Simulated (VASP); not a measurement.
# MgSe (R3m) in VASP: a series of runs, part 2 of 2

VASP 6.6.1. Earlier steps stand in the parts before.

## (4) Single point, PBEsol (strained cell)

The input, INCAR:

```
SYSTEM = MgSe
  ALGO = Normal
  EDIFF = 1E-6
  ENCUT = 600
  GGA = PS
  GGA_COMPAT = .FALSE.
  ISIF = 2
  ISMEAR = 0
  LASPH = .TRUE.
  LCHARG = .FALSE.
  LREAL = .FALSE.
  LWAVE = .FALSE.
  NBANDS = 11
  NELM = 120
  PREC = Accurate
  SIGMA = 0.02
```

The input, KPOINTS:

```
k-points
0
G
  6 6 6
  0 0 0
```

The input, POSCAR:

```
MgSe
1.0
   -0.0360252731      2.9621913415      2.9621913415
    2.9621913415     -0.0360252731      2.9621913415
    2.9621913415      2.9621913415     -0.0360252731
Mg Se
1 1
Direct
   -0.0011573846     -0.0011573846     -0.0011573846
    0.2511573846      0.2511573846      0.2511573846
```

Potentials or basis: VASP PAW PBE potentials, release 64 (Mg, Se).

The run is started by

```sh
> cat potpaw_PBE.64/Mg/POTCAR potpaw_PBE.64/Se/POTCAR > POTCAR
> mpirun -np 1 vasp_std > vasp.out
```

OUTCAR:

```text
SYSTEM = MgSe
   EDIFF = 1E-6
   ENCUT = 600
   GGA = PS
   ISIF = 2
   ISMEAR = 0
   LASPH = .TRUE.
   LREAL = .FALSE.
   NELM = 120
   PREC = Accurate

 ion  position               nearest neighbor table
   1  0.999  0.999  0.999-   2 2.57   2 2.58   2 2.58   2 2.58
   2  0.251  0.251  0.251-   1 2.57   1 2.58   1 2.58   1 2.58

  LATTYP: Found a trigonal (rhomboedric) cell.
 ALAT       =     4.1893260684
 COS(alpha) =     0.4878022285

  Lattice vectors:

 A1 = (  -0.0360252731,   2.9621913415,   2.9621913415)
 A2 = (   2.9621913415,  -0.0360252731,   2.9621913415)
 A3 = (   2.9621913415,   2.9621913415,  -0.0360252731)

Analysis of symmetry for initial positions (statically):
=====================================================================
 Subroutine PRICEL returns:
 Original cell was already a primitive cell.

 Routine SETGRP: Setting up the symmetry group for a
 trigonal (rhombohedral) supercell.

 Subroutine GETGRP returns: Found  6 space group operations
 (whereof  6 operations were pure point group operations)
 out of a pool of 12 trial point group operations.

The static configuration has the point symmetry C_3v.

Analysis of symmetry for dynamics (positions and initial velocities):
=====================================================================
 Subroutine PRICEL returns:
 Original cell was already a primitive cell.

 Routine SETGRP: Setting up the symmetry group for a
 trigonal (rhombohedral) supercell.

 Subroutine GETGRP returns: Found  6 space group operations
 (whereof  6 operations were pure point group operations)
 out of a pool of 12 trial point group operations.

The dynamic configuration has the point symmetry C_3v.

 Subroutine INISYM returns: Found  6 space group operations
 (whereof  6 operations are pure point group operations),
 and found     1 'primitive' translations

----------------------------------------------------------------------------------------

                                     Primitive cell

  volume of cell :      52.9322

  direct lattice vectors                    reciprocal lattice vectors
    -0.036025273  2.962191342  2.962191342    -0.165745521  0.167786084  0.167786084
     2.962191342 -0.036025273  2.962191342     0.167786084 -0.165745521  0.167786084
     2.962191342  2.962191342 -0.036025273     0.167786084  0.167786084 -0.165745521

  length of vectors
     4.189326068  4.189326068  4.189326068     0.289440698  0.289440698  0.289440698

  position of ions in fractional coordinates (direct lattice)
     0.998842615  0.998842615  0.998842615
     0.251157385  0.251157385  0.251157385

  ion indices of the primitive-cell ions
   primitive index   ion index
                 1           1
                 2           2

----------------------------------------------------------------------------------------

 KPOINTS: k-points

Automatic generation of k-mesh.
 Grid dimensions read from file:
 generate k-points for:    6    6    6

 Generating k-lattice:

[... 22 lines left out ...]
  0.166667  0.166667 -0.000000      6.000000
  0.333333  0.166667 -0.000000     12.000000
[... 16 lines left out ...]
  0.500000  0.500000  0.166667      6.000000
 -0.333333  0.500000  0.166667     12.000000
 [... further k-points ...]
   k-points           NKPTS =     32   k-points in BZ     NKDIM =     32   number of bands    NBANDS=     11
   number of dos      NEDOS =    301   number of ions     NIONS =      2
   total plane-waves  NPLWV =  46656
   dimension x,y,z NGX =    36 NGY =   36 NGZ =   36
   dimension x,y,z NGXF=    72 NGYF=   72 NGZF=   72
   ions per type =               1   1
   NGX,Y,Z   is equivalent  to a cutoff of  14.29, 14.29, 14.29 a.u.
   NGXF,Y,Z  is equivalent  to a cutoff of  28.57, 28.57, 28.57 a.u.
 SYSTEM =  MgSe
   PREC   = accura    normal or accurate (medium, high low for compatibility)
   ISTART =      0    job   : 0-new  1-cont  2-samecut
   ICHARG =      2    charge: 1-file 2-atom 10-const
   ISPIN  =      1    spin polarized calculation?
   LNONCOLLINEAR =      F non collinear calculations
   LSORBIT =      F    spin-orbit coupling
   LASPH  =      T    aspherical Exc in radial PAW
   ENCUT  =  600.0 eV  44.10 Ry    6.64 a.u.   8.37  8.37  8.37*2*pi/ulx,y,z
   NELM   =    120;   NELMIN=  2; NELMDL= -5     # of ELM steps
   EDIFF  = 0.1E-05   stopping-criterion for ELM
   LREAL  =      F    real-space projection
   EDIFFG = 0.1E-04   stopping-criterion for IOM
   NSW    =      0    number of steps for IOM
   IBRION =     -1    ionic relax: 0-MD 1-quasi-New 2-CG
   NFREE  =      0    steps in history (QN), initial steepest desc. (CG)
   ISIF   =      2    stress and relaxation
   ISYM   =      2    0-nonsym 1-usesym 2-fastsym
   POTIM  = 0.5000    time-step for ionic-motion
   TEBEG  =    0.0;   TEEND  =   0.0 temperature during run
   PSTRESS=    0.0 pullay stress
   NELECT =       8.0000    total number of electrons
   NUPDOWN=      -1.0000    fix difference up-down
   EMIN   =  10.00;   EMAX   =-10.00  energy-range for DOS
   EFERMI =   0.00;   METHOD = LEGACY
   ISMEAR =     0;   SIGMA  =   0.02  broadening in eV -4-tet -1-fermi 0-gaus
   EFERMI_NEDOS =   21; number of points for ismear=-14 and -15
   IALGO  =     38    algorithm
   IMIX   =      4    mixing-type and parameters
     AMIX     =   0.40;   BMIX     =  1.00
     AMIX_MAG =   1.60;   BMIX_MAG =  1.00
  volume/ion in A,a.u.               =      26.47       178.60
  Fermi-wavevector in a.u.,A,eV,Ry     =   0.872030  1.647898 10.346365  0.760436
  Thomas-Fermi vector in A             =   1.991222
   LORBIT       =      0    0 simple, 1 ext, 2 COOP (PROOUT), +10 PAW based schemes
   GGA     = PS    functional components
   LHFCALC =     F    Hartree Fock is set to
   AEXX    =    0.0000 exact exchange contribution
   IVDW    =     0    specifies the selected vdW correction
   LEPSILON=     F    determine dielectric tensor
   LRPA    =     F    only Hartree local field effects (RPA)
 non-spin polarized calculation
 Gauss-broadening in eV      SIGMA  =   0.02
  energy-cutoff  :      600.00
  volume of cell :       52.93
 maximum number of plane-waves:      1784
 NGX is ok and might be reduce to    36
   NGX = 17   NGY = 17   NGZ = 17

 number of electron       8.0000000 magnetization

 Free energy of the ion-electron system (eV)
  ---------------------------------------------------
  ext. energy  EPLUGINS =         0.00000000
  ---------------------------------------------------
  free energy    TOTEN  =        -8.00228298 eV

  energy without entropy =       -8.00228298  energy(sigma->0) =       -8.00228298

 E-fermi :   0.7746     XC(G=0):  -8.3285

 val. band max:        0.6142341849   @ k =   0.0000   0.0000   0.0000
 cond. band min:       3.0115835378   @ k =   0.0000   0.0000   0.0000
 fundamental gap:      2.3973493529
 Fermi energy:         0.7746344912

 k-point     1 :       0.0000    0.0000    0.0000
  band No.  band energies     occupation
      1     -11.0591      2.00000
      2       0.5090      2.00000
      3       0.5090      2.00000
      4       0.6142      2.00000
      5       3.0116      0.00000
      6       7.5089      0.00000
      7       7.5089      0.00000
      8       7.7363      0.00000
      9      10.7741      0.00000
     10      10.7741      0.00000
     11      12.0341      0.00000
[... 309 lines left out ...]
 k-point    24 :      -0.3333    0.5000    0.1667
  band No.  band energies     occupation
      1     -10.3222      2.00000
      2      -2.1133      2.00000
      3      -1.0984      2.00000
      4      -0.7949      2.00000
      5       4.9761      0.00000
      6       6.5879      0.00000
      7       8.8502      0.00000
      8       9.3096      0.00000
      9      11.8265      0.00000
     10      13.3408      0.00000
     11      13.9388      0.00000

 [... further k-points ...]

------------------------ aborting loop because EDIFF is reached ----------------------------------------

  FORCE on cell =-STRESS in cart. coord.  units (eV):
  Direction    XX          YY          ZZ          XY          YZ          ZX
  --------------------------------------------------------------------------------------
  -------------------------------------------------------------------------------------
  Total       -0.1824910     -0.1824910     -0.1824910      0.0904055      0.0904055      0.0904055
  in kB       -5.5237234     -5.5237234     -5.5237234      2.7364363      2.7364363      2.7364363
  external PRESSURE =      -5.5237234 kB  Pullay stress =       0.0000000 kB

 VOLUME and BASIS-vectors are now :
 -----------------------------------------------------------------------------
  energy-cutoff  :      600.00
  volume of cell :       52.93
      direct lattice vectors                 reciprocal lattice vectors
    -0.036025273  2.962191342  2.962191342    -0.165745521  0.167786084  0.167786084
     2.962191342 -0.036025273  2.962191342     0.167786084 -0.165745521  0.167786084
     2.962191342  2.962191342 -0.036025273     0.167786084  0.167786084 -0.165745521

 POSITION                                       TOTAL-FORCE (eV/Angst)
 -----------------------------------------------------------------------------------
      5.88154      5.88154      5.88154        -0.001434     -0.001434     -0.001434
      1.47890      1.47890      1.47890         0.001434      0.001434      0.001434
 -----------------------------------------------------------------------------------
    total drift:                               -0.000036     -0.000036     -0.000036

  FREE ENERGIE OF THE ION-ELECTRON SYSTEM (eV)
  ---------------------------------------------------
  free  energy   TOTEN  =        -8.0022829772 eV

  energy  without entropy=       -8.0022829772  energy(sigma->0) =       -8.00228298
```

OSZICAR:

```text
N       E                     dE             d eps       ncg     rms          rms(c)
DAV:   1     0.268222221036E+02    0.26822E+02   -0.35322E+03   712   0.647E+02
DAV:   2    -0.630881123197E+01   -0.33131E+02   -0.31595E+02   881   0.967E+01
DAV:   3    -0.835302932344E+01   -0.20442E+01   -0.20406E+01   863   0.266E+01
DAV:   4    -0.836783737518E+01   -0.14808E-01   -0.14807E-01   812   0.267E+00
DAV:   5    -0.836796591697E+01   -0.12854E-03   -0.12854E-03   851   0.249E-01    0.291E+00
DAV:   6    -0.804321985932E+01    0.32475E+00   -0.66465E-01   779   0.283E+00    0.172E+00
DAV:   7    -0.800118004164E+01    0.42040E-01   -0.23940E-01   797   0.181E+00    0.946E-01
DAV:   8    -0.800251910266E+01   -0.13391E-02   -0.10677E-02   782   0.523E-01    0.339E-01
DAV:   9    -0.800224347301E+01    0.27563E-03   -0.59457E-04   830   0.113E-01    0.172E-01
DAV:  10    -0.800228092240E+01   -0.37449E-04   -0.35969E-04   776   0.773E-02    0.196E-02
DAV:  11    -0.800228244967E+01   -0.15273E-05   -0.22177E-05   833   0.192E-02    0.191E-02
DAV:  12    -0.800228297723E+01   -0.52756E-06   -0.16887E-06   788   0.620E-03
   1 F= -.80022830E+01 E0= -.80022830E+01  d E =-.607995E-32
```

It took 29 s on 1 thread of AMD EPYC 9R14 (Zen 4), shared host; peak memory 0.18 GiB.

What came out:

* Free energy: -8.0023 eV
* Pressure: -0.6 GPa
* Band gap on the k mesh: 2.40 eV

Forces on the atoms (eV/Å):
```
Mg  -0.001 -0.001 -0.001
Se   0.001  0.001  0.001
```

Caveat: the cell differs from its parent crystal (strained cell); the PAW data sets were made with another functional, which shifts forces and pressure a little.

## (5) The runs side by side

| cell | gap on the mesh (eV) | pressure (GPa) |
| --- | --- | --- |
| a = 4.195 Å, angles 60.7°, 2 atoms | 2.40 | -0.7 |
| a = 4.192 Å, angles 60.8°, 2 atoms | 2.40 | -0.6 |
| a = 4.189 Å, angles 60.8°, 2 atoms | 2.40 | -0.6 |

Alike in all rows: task single point; level PBEsol; potentials or basis VASP PAW PBE potentials, release 64 (Mg, Se); no spin polarisation; k mesh 6 × 6 × 6; cutoff (eV) 600; smearing gaussian 0.02 eV.

Caveats: the PAW data sets were made with another functional, which shifts forces and pressure a little.

Absolute energies hang on the potentials; compare differences alone.
